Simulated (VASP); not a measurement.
Al30Si (a cell with a defect), 31 atoms in the cell. The cell holds a defect, 31 atoms: a = 8.100 Å, b = 8.100 Å, c = 8.100 Å, α = 90.00°, β = 90.00°, γ = 90.00°. 

- Program: VASP 6.6.1
- Task: single point
- Functional: PBEsol
- Potentials or basis: VASP PAW PBE potentials, release 64 (Al, Si)
- Cutoff: 520 eV
- k mesh: 3 × 3 × 3
- Occupations: gaussian, width 0.1 eV
- Spin: no spin polarisation
- Dipole correction: no
- Further INCAR settings: LREAL = Auto; ALGO = Normal; EDIFF = 1e-06; NBANDS = 68

Potentials or basis: VASP PAW PBE potentials, release 64 (Al, Si).

Command:

```console
$ cat potpaw_PBE.64/Al/POTCAR potpaw_PBE.64/Si/POTCAR > POTCAR
$ mpirun -np 1 vasp_std > vasp.out
```

Hardware: 1 thread of AMD EPYC 7R13 Processor (Zen 3), on a shared host.

Task: Estimate the wall time of this run.

Result: It took 12 min on 1 thread of AMD EPYC 7R13 Processor (Zen 3) (shared host), peak memory 0.61 GiB. Counts: scf iterations 13, k points 14.
